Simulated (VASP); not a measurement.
Crystal: Al3C.

```
CELL_PARAMETERS angstrom
4.31912 0.00000 0.00000
-2.15956 3.74047 0.00000
0.00000 0.00000 7.54561
ATOMIC_POSITIONS crystal
Al 0.00000 0.00000 0.25000
Al 0.00000 0.00000 0.75000
Al 0.33333 0.66667 0.58330
Al 0.66667 0.33333 0.08330
Al 0.33333 0.66667 0.91670
Al 0.66667 0.33333 0.41670
C 0.33333 0.66667 0.25000
C 0.66667 0.33333 0.75000
```

```yaml
Program: VASP 6.6.1
Task: relaxation of cell and atoms
Functional: PBE
Potentials_or_basis: VASP PAW PBE potentials, release 64 (Al, C)
Cutoff: 600 eV
k_mesh: 6 × 6 × 2
Occupations: gaussian, width 0.1 eV
Spin: no spin polarisation
```

At the start: pressure -4.7 GPa; volume 15.24 Å³/atom.

**Question.** How do energy, volume and symmetry change on relaxing?

**Answer.** Over 25 steps the energy falls by 159.9 meV/atom and the volume is 14.26 Å³/atom (-6.4 %); space group P6_3/mmc (No. 194, to 0.1 Å) before and after.

Step by step:
```tsv
step	energy change (eV)	largest force (eV/Å)	pressure (GPa)	volume (Å³)
1	0.0000	1.5028	-4.72	121.90
2	-0.4542	0.7508	-0.28	114.14
3	-0.4929	0.4932	2.05	111.21
4	-0.6507	0.3885	0.55	112.68
5	-1.0626	0.2448	-2.11	116.91
6	0.9124	4.5562	9.81	124.53
7	-1.1168	0.2341	-2.48	117.71
8	-0.9968	0.9335	-0.10	121.23
9	-1.1756	0.0440	-2.34	118.74
10	-1.1837	0.0979	-2.09	119.27
11	-0.9735	1.4253	4.62	113.82
12	-1.1975	0.2747	-0.97	118.18
13	-1.2300	0.2217	0.02	115.74
14	-1.2411	0.1330	1.26	113.02
15	-1.2552	0.0176	1.07	112.79
16	-1.2591	0.0635	0.97	112.64
17	-1.2596	0.0932	0.93	112.58
18	-1.2690	0.0472	0.43	113.44
19	-1.2735	0.0293	-0.27	114.76
20	-1.2736	0.0217	-0.20	114.63
21	-1.2744	0.0454	-0.03	114.43
22	-1.2748	0.0798	0.22	114.13
23	-1.2754	0.0758	0.21	114.13
24	-1.2769	0.0593	0.16	114.12
25	-1.2794	0.0037	0.09	114.09
```

Final structure:
```
CELL_PARAMETERS angstrom
4.46651 0.00000 0.00000
-2.23326 3.86811 0.00000
0.00000 0.00000 6.60339
ATOMIC_POSITIONS crystal
Al 0.00000 0.00000 0.25000
Al 0.00000 0.00000 0.75000
Al 0.33333 0.66667 0.55214
Al 0.66667 0.33333 0.05214
Al 0.33333 0.66667 0.94786
Al 0.66667 0.33333 0.44786
C 0.33333 0.66667 0.25000
C 0.66667 0.33333 0.75000
```

Caveat: the k points lie up to 0.48 Å⁻¹ apart in the final cell, too coarse for converged energies and pressures of a metal.

Cost: the PBE cell relaxation behind this (8 atoms in its input) needed 4.7 min of wall time on one MPI rank of Intel Xeon 6975P-C (Granite Rapids). The command was `mpirun -np 1 vasp_std > vasp.out`. The host was shared with other jobs.
